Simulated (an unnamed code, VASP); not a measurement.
## NaOs in VASP and in the unnamed code

```
Na Os
1.0
    -1.90278    1.90278    2.69375
     1.90278   -1.90278    2.69375
     1.90278    1.90278   -2.69375
Na Os
1 1
Direct
  0.96394 0.96394 0.00000
  0.46406 0.46406 0.00000
```

Change from the starting cell: species swapped into the SnP type (I4mm, No. 107).

Alike in both runs: functional PBE; k mesh 8 × 8 × 8; occupations gaussian, width 0.2 eV; no spin polarisation.

The unnamed code relaxed the structure, and its values are those at the end. VASP's run is a single point on that final structure, the one shown.

|  | VASP | unnamed code |
| --- | --- | --- |
| version | VASP 6.6.1 | unnamed code |
| potentials or method | VASP PAW PBE potentials, release 64 (Na_pv, Os) | scalar-relativistic, plane waves, PAW |
| plane-wave cutoff (eV) | 600 | 420 |
| valence electrons in the cell | 15 | 25 |

|  | VASP | unnamed code | unnamed code less VASP |
| --- | --- | --- | --- |
| gap on the k mesh at the Fermi level (eV) | none | none | - |
| pressure (GPa) | -0.3 | -0.3 | -0.04 |

A gap of «none» marks a metal or a gap that the smearing closes. The functional is the same, so the differences come from potentials, cutoffs and numerics. VASP's potentials hold 15 valence electrons a cell and the unnamed code's 25, so a difference there can come from the potentials and not from the codes.

Neither program's run includes spin-orbit coupling.

Time and hardware:

|  | VASP | unnamed code |
| --- | --- | --- |
| wall time | not given | 10 s |
| run on | 1 core | 1 thread |
| processor | Intel Xeon 8481C | Intel Xeon 6975P-C (Granite Rapids) |
| launch command | `mpirun -np 1 vasp_std > vasp.out` | `dft run input.yaml --threads 1 --pin off --max-ram 2560MiB --backend cpu --events-out ev --progress --plain --runs-dir out` |

Each time is that of a single run on a shared host, so it is rough. The unnamed code's time covers its whole relaxation, of 6 steps. The unnamed code was a development build.
